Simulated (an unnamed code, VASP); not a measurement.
**GeSe: VASP beside the unnamed code**

```
Ge Se
1.0
    10.83300    0.00000    0.00000
     0.00000    3.83550    0.00000
     0.00000    0.00000    4.39540
Ge Se
4 4
Cartesian
  4.1056 2.8766 2.6869
  1.3109 0.9589 0.4892
  9.5221 2.8766 3.9062
  6.7274 0.9589 1.7085
  1.5870 2.8766 2.1872
  3.8295 0.9589 4.3849
  7.0035 2.8766 0.0105
  9.2460 0.9589 2.2082
```

Alike in both runs: task relaxation of cell and atoms; functional PBEsol; k mesh 4 × 8 × 6; occupations gaussian, width 0.02 eV; no spin polarisation.

```csv
,VASP,unnamed code
version,VASP 6.6.1,unnamed code
potentials or method,"VASP PAW PBE potentials, release 64 (Ge_d, Se)","scalar-relativistic, plane waves, PAW"
plane-wave cutoff (eV),500,420
valence electrons in the cell,80,120
```

|  | VASP | unnamed code | unnamed code less VASP |
| --- | --- | --- | --- |
| gap on the k mesh at the Fermi level, each at its own relaxed structure (eV) | 0.36 | 0.38 | +0.020 |
| relaxed volume (Å³/atom) | 22.01 | 22.00 | -0.016 |
| relaxed length of the cell vector where the two differ most in proportion (Å) | 4.256 | 4.262 | +0.0061 |

VASP's potentials were made for PBE, not for PBEsol. VASP's potentials hold 80 valence electrons a cell and the unnamed code's 120, so a difference there can come from the potentials and not from the codes.

Cost of the runs:

|  | VASP | unnamed code |
| --- | --- | --- |
| wall time | not given | 7.2 min |
| run on | 4 cores (one MPI rank each) | 2 threads |
| processor | virtual AMD Turin | Intel Xeon at 2.5 GHz (Skylake/Cascade Lake) |
| launch command | `mpirun -np 4 vasp_std > vasp.out` | `dft run input.yaml --threads 2 --pin off --max-ram 5120MiB --backend cpu --events-out ev --progress --plain --runs-dir out` |

Each time is that of a single run on a shared host, so it is rough. The unnamed code's time covers its whole relaxation, of 9 steps. The unnamed code was a development build. These times show the scale of the cost.
